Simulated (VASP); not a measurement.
# ZnO (P6_3mc) in VASP: single point with PBE

Aim: the single point of ZnO with PBE.

Program: VASP 6.6.1. These are calculated values, not measurements. Logs are shortened: lines on timing, memory, paths and dates and some standing lists are left out, and cuts for length are marked.

**1. The cell of the first run**

Symmetry: P6_3mc, No. 186, hexagonal system. The conventional cell has a = 3.280 Å, b = 3.280 Å, c = 5.293 Å, α = 90.00°, β = 90.00°, γ = 120.00°. Within 2.6 Å of Zn (site symmetry 3m) lie 4 O at 2.00 to 2.01 Å. O (site symmetry 3m) has 4 Zn at 2.00 to 2.01 Å within 2.6 Å.

**2. Single point, PBE**

INCAR

```
SYSTEM = ZnO
  ALGO = Normal
  EDIFF = 1E-6
  ENCUT = 600
  GGA = PE
  GGA_COMPAT = .FALSE.
  ISIF = 2
  ISMEAR = 0
  LASPH = .TRUE.
  LCHARG = .FALSE.
  LREAL = .FALSE.
  LWAVE = .FALSE.
  NBANDS = 26
  NELM = 120
  PREC = Accurate
  SIGMA = 0.02
```

KPOINTS

```
k-points
0
G
  9 9 6
  0 0 0
```

POSCAR

```
ZnO
1.0
    3.2797282807      0.0000000000      0.0000000000
   -1.6398641403      2.8403280086      0.0000000000
    0.0000000000      0.0000000000      5.2934359589
Zn O
2 2
Direct
    0.3333333333      0.6666666667     -0.0010455730
    0.6666666667      0.3333333333      0.4989544270
    0.3333333333      0.6666666667      0.3780455730
    0.6666666667      0.3333333333      0.8780455730
```

Potentials or basis: VASP PAW PBE potentials, release 64 (Zn, O).

Run with:

```
$ cat potpaw_PBE.64/Zn/POTCAR potpaw_PBE.64/O/POTCAR > POTCAR
$ mpirun -np 1 vasp_std > vasp.out
```

OUTCAR:

```text
SYSTEM = ZnO
   EDIFF = 1E-6
   ENCUT = 600
   GGA = PE
   ISIF = 2
   ISMEAR = 0
   LASPH = .TRUE.
   LREAL = .FALSE.
   NELM = 120
   PREC = Accurate

 ion  position               nearest neighbor table
   1  0.333  0.667  0.999-   4 2.00   4 2.00   4 2.00   3 2.01
   2  0.667  0.333  0.499-   3 2.00   3 2.00   3 2.00   4 2.01
   3  0.333  0.667  0.378-   2 2.00   2 2.00   2 2.00   1 2.01
   4  0.667  0.333  0.878-   1 2.00   1 2.00   1 2.00   2 2.01

  LATTYP: Found a hexagonal cell.
 ALAT       =     3.2797282807
 C/A-ratio  =     1.6139861311

  Lattice vectors:

 A1 = (   3.2797282807,   0.0000000000,   0.0000000000)
 A2 = (  -1.6398641403,   2.8403280086,   0.0000000000)
 A3 = (   0.0000000000,   0.0000000000,   5.2934359589)

Analysis of symmetry for initial positions (statically):
=====================================================================
 Subroutine PRICEL returns:
 Original cell was already a primitive cell.

 Routine SETGRP: Setting up the symmetry group for a
 hexagonal supercell.

 Subroutine GETGRP returns: Found 12 space group operations
 (whereof  6 operations were pure point group operations)
 out of a pool of 24 trial point group operations.

The static configuration has the point symmetry C_3v.
 The point group associated with its full space group is C_6v.

Analysis of symmetry for dynamics (positions and initial velocities):
=====================================================================
 Subroutine PRICEL returns:
 Original cell was already a primitive cell.

 Routine SETGRP: Setting up the symmetry group for a
 hexagonal supercell.

 Subroutine GETGRP returns: Found 12 space group operations
 (whereof  6 operations were pure point group operations)
 out of a pool of 24 trial point group operations.

The dynamic configuration has the point symmetry C_3v.
 The point group associated with its full space group is C_6v.

 Subroutine INISYM returns: Found 12 space group operations
 (whereof  6 operations are pure point group operations),
 and found     1 'primitive' translations

----------------------------------------------------------------------------------------

                                     Primitive cell

  volume of cell :      49.3110

  direct lattice vectors                    reciprocal lattice vectors
     3.279728281  0.000000000  0.000000000     0.304903307  0.176036007  0.000000000
    -1.639864140  2.840328009  0.000000000     0.000000000  0.352072013  0.000000000
     0.000000000  0.000000000  5.293435959     0.000000000  0.000000000  0.188913214

  length of vectors
     3.279728281  3.279728281  5.293435959     0.352072013  0.352072013  0.188913214

  position of ions in fractional coordinates (direct lattice)
     0.333333333  0.666666667  0.998954427
     0.666666667  0.333333333  0.498954427
     0.333333333  0.666666667  0.378045573
     0.666666667  0.333333333  0.878045573

  ion indices of the primitive-cell ions
   primitive index   ion index
                 1           1
                 2           2
                 3           3
                 4           4

----------------------------------------------------------------------------------------

 KPOINTS: k-points

Automatic generation of k-mesh.
 Grid dimensions read from file:
 generate k-points for:    9    9    6

 Generating k-lattice:

  Cartesian coordinates                     Fractional coordinates (reciprocal lattice)
     0.033878145  0.019559556  0.000000000     0.111111111  0.000000000  0.000000000
     0.000000000  0.039119113  0.000000000     0.000000000  0.111111111  0.000000000
     0.000000000  0.000000000  0.031485536     0.000000000  0.000000000  0.166666667

  Length of vectors
     0.039119113  0.039119113  0.031485536

  Shift w.r.t. Gamma in fractional coordinates (k-lattice)
     0.000000000  0.000000000  0.000000000

 Subroutine IBZKPT returns following result:
 ===========================================

 Found     48 irreducible k-points:

 Following reciprocal coordinates:
            Coordinates               Weight
  0.000000  0.000000  0.000000      1.000000
  0.111111  0.000000  0.000000      6.000000
  0.222222  0.000000  0.000000      6.000000
  0.333333  0.000000  0.000000      6.000000
  0.444444  0.000000  0.000000      6.000000
  0.111111  0.111111  0.000000      6.000000
[... 16 lines left out ...]
  0.333333  0.222222  0.166667     24.000000
  0.333333  0.333333  0.166667      4.000000
 [... further k-points ...]
   k-points           NKPTS =     48   k-points in BZ     NKDIM =     48   number of bands    NBANDS=     26
   number of dos      NEDOS =    301   number of ions     NIONS =      4
   total plane-waves  NPLWV =  32928
   dimension x,y,z NGX =    28 NGY =   28 NGZ =   42
   dimension x,y,z NGXF=    56 NGYF=   56 NGZF=   84
   ions per type =               2   2
   NGX,Y,Z   is equivalent  to a cutoff of  14.19, 14.19, 13.19 a.u.
   NGXF,Y,Z  is equivalent  to a cutoff of  28.39, 28.39, 26.38 a.u.
 SYSTEM =  ZnO
   PREC   = accura    normal or accurate (medium, high low for compatibility)
   ISTART =      0    job   : 0-new  1-cont  2-samecut
   ICHARG =      2    charge: 1-file 2-atom 10-const
   ISPIN  =      1    spin polarized calculation?
   LNONCOLLINEAR =      F non collinear calculations
   LSORBIT =      F    spin-orbit coupling
   LASPH  =      T    aspherical Exc in radial PAW
   ENCUT  =  600.0 eV  44.10 Ry    6.64 a.u.   6.55  6.55 10.57*2*pi/ulx,y,z
   NELM   =    120;   NELMIN=  2; NELMDL= -5     # of ELM steps
   EDIFF  = 0.1E-05   stopping-criterion for ELM
   LREAL  =      F    real-space projection
   EDIFFG = 0.1E-04   stopping-criterion for IOM
   NSW    =      0    number of steps for IOM
   IBRION =     -1    ionic relax: 0-MD 1-quasi-New 2-CG
   NFREE  =      0    steps in history (QN), initial steepest desc. (CG)
   ISIF   =      2    stress and relaxation
   ISYM   =      2    0-nonsym 1-usesym 2-fastsym
   POTIM  = 0.5000    time-step for ionic-motion
   TEBEG  =    0.0;   TEEND  =   0.0 temperature during run
   PSTRESS=    0.0 pullay stress
   NELECT =      36.0000    total number of electrons
   NUPDOWN=      -1.0000    fix difference up-down
   EMIN   =  10.00;   EMAX   =-10.00  energy-range for DOS
   EFERMI =   0.00;   METHOD = LEGACY
   ISMEAR =     0;   SIGMA  =   0.02  broadening in eV -4-tet -1-fermi 0-gaus
   EFERMI_NEDOS =   21; number of points for ismear=-14 and -15
   IALGO  =     38    algorithm
   IMIX   =      4    mixing-type and parameters
     AMIX     =   0.40;   BMIX     =  1.00
     AMIX_MAG =   1.60;   BMIX_MAG =  1.00
  volume/ion in A,a.u.               =      12.33        83.19
  Fermi-wavevector in a.u.,A,eV,Ry     =   1.474102  2.785650 29.565159  2.172978
  Thomas-Fermi vector in A             =   2.588915
   LORBIT       =      0    0 simple, 1 ext, 2 COOP (PROOUT), +10 PAW based schemes
   GGA     = PE    functional components
   LHFCALC =     F    Hartree Fock is set to
   AEXX    =    0.0000 exact exchange contribution
   IVDW    =     0    specifies the selected vdW correction
   LEPSILON=     F    determine dielectric tensor
   LRPA    =     F    only Hartree local field effects (RPA)
 non-spin polarized calculation
 Gauss-broadening in eV      SIGMA  =   0.02
  energy-cutoff  :      600.00
  volume of cell :       49.31
 maximum number of plane-waves:      1677
 NGX is ok and might be reduce to    28

 number of electron      36.0000013 magnetization

 Free energy of the ion-electron system (eV)
  ---------------------------------------------------
  ext. energy  EPLUGINS =         0.00000000
  ---------------------------------------------------
  free energy    TOTEN  =       -17.86455423 eV

  energy without entropy =      -17.86455423  energy(sigma->0) =      -17.86455423

 E-fermi :   1.0078     XC(G=0): -10.7242

 val. band max:        0.8921267656   @ k =   0.0000   0.0000   0.0000
 cond. band min:       1.6205592414   @ k =   0.0000   0.0000   0.0000
 fundamental gap:      0.7284324758
 Fermi energy:         1.0077532001

 k-point     1 :       0.0000    0.0000    0.0000
  band No.  band energies     occupation
      1     -16.9245      2.00000
      2     -16.2576      2.00000
      3      -4.6437      2.00000
      4      -4.6437      2.00000
      5      -4.6043      2.00000
      6      -4.4885      2.00000
[... 18 lines left out ...]
     25      14.8232      0.00000
     26      14.8232      0.00000

 k-point     2 :       0.1111    0.0000    0.0000
  band No.  band energies     occupation
      1     -16.8616      2.00000
      2     -16.2296      2.00000
      3      -4.7107      2.00000
      4      -4.6069      2.00000
      5      -4.5659      2.00000
      6      -4.4722      2.00000
[... 18 lines left out ...]
     25      14.7994      0.00000
     26      14.9525      0.00000

 k-point     3 :       0.2222    0.0000    0.0000
  band No.  band energies     occupation
      1     -16.6940      2.00000
      2     -16.1626      2.00000
      3      -4.8396      2.00000
      4      -4.5451      2.00000
      5      -4.5211      2.00000
      6      -4.4111      2.00000
[... 18 lines left out ...]
     25      14.2220      0.00000
     26      14.9200      0.00000

 k-point     4 :       0.3333    0.0000    0.0000
  band No.  band energies     occupation
      1     -16.4818      2.00000
      2     -16.1001      2.00000
      3      -4.9044      2.00000
      4      -4.5754      2.00000
      5      -4.4435      2.00000
      6      -4.2416      2.00000
[... 18 lines left out ...]
     25      14.1074      0.00000
     26      14.7457      0.00000
[... 496 lines left out ...]
      1     -16.3579      2.00000
      2     -16.1003      2.00000
      3      -4.7332      2.00000
      4      -4.6761      2.00000
      5      -4.3570      2.00000
      6      -4.2980      2.00000
[... 18 lines left out ...]
     25      12.6480      0.00000
     26      15.8248      0.00000

 k-point    23 :       0.3333    0.2222    0.1667
  band No.  band energies     occupation
      1     -16.2217      2.00000
      2     -16.0947      2.00000
      3      -4.6984      2.00000
      4      -4.4972      2.00000
      5      -4.3502      2.00000
      6      -4.1751      2.00000
[... 18 lines left out ...]
     25      13.4123      0.00000
     26      14.8279      0.00000

 k-point    24 :       0.3333    0.3333    0.1667
  band No.  band energies     occupation
      1     -16.1341      2.00000
      2     -16.1341      2.00000
      3      -4.6482      2.00000
      4      -4.3780      2.00000
      5      -4.3780      2.00000
      6      -4.0374      2.00000
[... 18 lines left out ...]
     25      14.1727      0.00000
     26      14.9403      0.00000

 [... further k-points ...]

------------------------ aborting loop because EDIFF is reached ----------------------------------------

  FORCE on cell =-STRESS in cart. coord.  units (eV):
  Direction    XX          YY          ZZ          XY          YZ          ZX
  --------------------------------------------------------------------------------------
  -------------------------------------------------------------------------------------
  Total        0.2190628      0.2190628      0.2150261      0.0000000     -0.0000000      0.0000000
  in kB        7.1176259      7.1176259      6.9864683      0.0000000     -0.0000000      0.0000000
  external PRESSURE =       7.0739067 kB  Pullay stress =       0.0000000 kB

 VOLUME and BASIS-vectors are now :
 -----------------------------------------------------------------------------
  energy-cutoff  :      600.00
  volume of cell :       49.31
      direct lattice vectors                 reciprocal lattice vectors
     3.279728281  0.000000000  0.000000000     0.304903307  0.176036007  0.000000000
    -1.639864140  2.840328009  0.000000000     0.000000000  0.352072013  0.000000000
     0.000000000  0.000000000  5.293435959     0.000000000  0.000000000  0.188913214

 POSITION                                       TOTAL-FORCE (eV/Angst)
 -----------------------------------------------------------------------------------
     -0.00000      1.89355      5.28790         0.000000      0.000000      0.000961
      1.63986      0.94678      2.64118        -0.000000     -0.000000      0.000961
     -0.00000      1.89355      2.00116         0.000000     -0.000000     -0.000961
      1.63986      0.94678      4.64788        -0.000000      0.000000     -0.000961
 -----------------------------------------------------------------------------------
    total drift:                                0.000000      0.000001      0.001754

  FREE ENERGIE OF THE ION-ELECTRON SYSTEM (eV)
  ---------------------------------------------------
  free  energy   TOTEN  =       -17.8645542287 eV

  energy  without entropy=      -17.8645542287  energy(sigma->0) =      -17.86455423
```

Run time: 76 s. Hardware: 1 thread of Intel Xeon 8481C, shared host; peak memory 0.21 GiB.

What came out:

```
Free energy            : -17.8646 eV
Pressure               : 0.7 GPa
Band gap on the k mesh : 0.73 eV
```

Caveat: semilocal functionals underestimate gaps, and a narrow one can read as zero.
